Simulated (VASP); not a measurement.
Set up this calculation in VASP 6.6.1, as the native input.

```yaml
Task: single point
Functional: HF
Potentials_or_basis: VASP PAW PBE potentials, release 64 (Cu, O)
Cutoff: 520 eV
k_mesh: 4 × 4 × 4
Occupations: gaussian, width 0.01 eV
Spin: no spin polarisation
Dipole_correction: no
Grid_for_exact_exchange_PRECFOCK: Normal
Further_INCAR_settings: ALGO = Normal; EDIFF = 1e-06; NBANDS = 37
Share_of_exact_exchange: 1
```

Cu2O:

```
CELL_PARAMETERS angstrom
4.24608 0.00000 0.00000
0.00000 4.24608 0.00000
0.00000 0.00000 4.24608
ATOMIC_POSITIONS crystal
Cu 0.25000 0.25000 0.25000
Cu 0.25000 0.75000 0.75000
Cu 0.75000 0.75000 0.25000
Cu 0.75000 0.25000 0.75000
O 0.00000 0.00000 0.00000
O 0.50000 0.50000 0.50000
```

These files were run (other wordings do the same):

POSCAR

```
Cu2O
1.0
    4.2460804562      0.0000000000      0.0000000000
    0.0000000000      4.2460804562      0.0000000000
    0.0000000000      0.0000000000      4.2460804562
Cu O
4 2
Direct
    0.2500000000      0.2500000000      0.2500000000
    0.2500000000      0.7500000000      0.7500000000
    0.7500000000      0.7500000000      0.2500000000
    0.7500000000      0.2500000000      0.7500000000
    0.0000000000      0.0000000000      0.0000000000
    0.5000000000      0.5000000000      0.5000000000
```

INCAR.step1

```
  PREC = Accurate
  ENCUT = 520
  EDIFF = 1E-5
  ISMEAR = 0
  SIGMA = 0.01
  LREAL = False
  LASPH = True
  NELM = 120
  ALGO = Normal
  ISIF = 2
  LWAVE = True
  LCHARG = False
  GGA = PE
  NBANDS = 37
  GGA_COMPAT = False
  KPAR = 4
```

INCAR.step2

```
  PREC = Accurate
  ENCUT = 520
  EDIFF = 1E-6
  ISMEAR = 0
  SIGMA = 0.01
  LREAL = False
  LASPH = True
  NELM = 120
  ALGO = Normal
  ISIF = 2
  LWAVE = False
  LCHARG = False
  GGA = PE
  LHFCALC = True
  AEXX = 1.0
  ALDAC = 0.0
  AGGAC = 0.0
  PRECFOCK = Normal
  ISTART = 1
  NBANDS = 37
  GGA_COMPAT = False
  KPAR = 4
```

KPOINTS

```
regular mesh
0
Gamma
  4 4 4
```

Potentials or basis: VASP PAW PBE potentials, release 64 (Cu, O).

Run with:

```console
$ cat potpaw_PBE.64/Cu/POTCAR potpaw_PBE.64/O/POTCAR > POTCAR
$ cp INCAR.step1 INCAR
$ mpirun -np 4 vasp_std > vasp.out
$ cp INCAR.step2 INCAR
$ mpirun -np 4 vasp_std > vasp.out
```

Results of the run:

| Item | Value |
| --- | --- |
| Pressure | 15.6 GPa |
| Band gap on the k mesh | 10.50 eV |

Caveat: the cell stands under pressure; the PAW data sets were made with another functional, which shifts forces and pressure a little.

Wall time 41 min on 4 MPI ranks on AMD EPYC 7R13 Processor (Zen 3), on a shared host, peak memory 0.2 GiB a rank.
